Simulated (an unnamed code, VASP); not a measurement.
FeGe: VASP beside the unnamed code

The input INCAR:

```
ALGO     = Normal         # electronic algorithm
EDIFF    = 1E-6           # SCF threshold, eV
EDIFFG   = -0.005         # ionic threshold
ENCUT    = 520            # plane-wave cutoff, eV
GGA      = PE             # functional
IBRION   = 2              # ionic algorithm
ISIF     = 2              # what is computed and relaxed
ISMEAR   = 0              # smearing method
ISPIN    = 2              # spin polarisation
KPAR     = 8            
LASPH    = True           # aspherical terms in the spheres
LCHARG   = False          # write CHGCAR
LMAXMIX  = 4              # l up to which the mixer works
LORBIT   = 11             # projections on sites
LREAL    = False          # projectors in reciprocal space
LWAVE    = False          # write WAVECAR
MAGMOM   = 1.2 1.2 1.2 1.2 0 0 0 0 # initial moments
NELM     = 150            # most SCF steps
NSW      = 45             # ionic steps
PREC     = Accurate       # precision mode
SIGMA    = 0.03           # smearing width, eV
```

File KPOINTS:

```
k-points
0
Gamma
  10 10 10
```

The input POSCAR:

```
FeGe
1.0
    4.3443754520      0.0000000000      0.0000000000
    0.0000000000      4.3443754520      0.0000000000
    0.0000000000      0.0000000000      4.3443754520
Fe Ge
4 4
Direct
    0.1352200000      0.1352200000      0.1352200000
    0.3647800000      0.8647800000      0.6352200000
    0.6352200000      0.3647800000      0.8647800000
    0.8647800000      0.6352200000      0.3647800000
    0.8418600000      0.8418600000      0.8418600000
    0.6581400000      0.1581400000      0.3418600000
    0.3418600000      0.6581400000      0.1581400000
    0.1581400000      0.3418600000      0.6581400000
```

Input for the unnamed code:

```yaml
crystal:
  lattice:
    - [4.344375452, 0.0, 0.0]
    - [0.0, 4.344375452, 0.0]
    - [0.0, 0.0, 4.344375452]
  atoms:
    - { symbol: Fe, position: [0.13522, 0.13522, 0.13522], spin: 1.2 }
    - { symbol: Fe, position: [0.36478, 0.86478, 0.63522], spin: 1.2 }
    - { symbol: Fe, position: [0.63522, 0.36478, 0.86478], spin: 1.2 }
    - { symbol: Fe, position: [0.86478, 0.63522, 0.36478], spin: 1.2 }
    - { symbol: Ge, position: [0.84186, 0.84186, 0.84186] }
    - { symbol: Ge, position: [0.65814, 0.15814, 0.34186] }
    - { symbol: Ge, position: [0.34186, 0.65814, 0.15814] }
    - { symbol: Ge, position: [0.15814, 0.34186, 0.65814] }
magnetization:
  spin_polarized: true
scf:
  occupations: { method: gaussian, width: 0.03 }
output:
  forces: true
  stress: true
  eigenvalues: true
  populations: true
hamiltonian:
  xc: pbe
basis:
  ecutwfc: 500
kpoints:
  mp_grid: { grid: [10, 10, 10] }
relax:
  f_tol: 0.005
  max_steps: 25
```

Alike in both runs: task relaxation of the atoms; functional PBE; k mesh 10 × 10 × 10; occupations gaussian, width 0.03 eV; collinear spin.

|  | VASP | unnamed code |
| --- | --- | --- |
| version | VASP 6.6.1 | unnamed code |
| potentials or method | VASP PAW PBE potentials, release 64 (Fe, Ge_d) | scalar-relativistic, plane waves, PAW |
| plane-wave cutoff (eV) | 520 | 500 |
| valence electrons in the cell | 88 | 120 |

The unnamed code gave:

- gap on the k mesh at the Fermi level, each at its own relaxed structure (eV): 0.10
- net moment per atom (μB): 0.00

Task: What did VASP give for the same quantities?

Result: gap on the k mesh at the Fermi level, each at its own relaxed structure (eV): 0.09; net moment per atom (μB): 0.00.

VASP's potentials hold 88 valence electrons a cell and the unnamed code's 120, so a difference there can come from the potentials and not from the codes. The unnamed code's warnings: seeded moment not kept, stress scf threshold loose.

Time and hardware:

- unnamed code: 276 s of wall time on 4 threads of an AMD EPYC 7R43 (Zen 3), started by `dft run input.yaml --threads 4 --pin off --max-ram 10240MiB --backend cpu --events-out ev --progress --plain --runs-dir out`.

Each time is that of a single run on a shared host, so it is rough. The unnamed code's time covers its whole relaxation, of 5 steps. The unnamed code was a development build. These times show the scale of the cost.
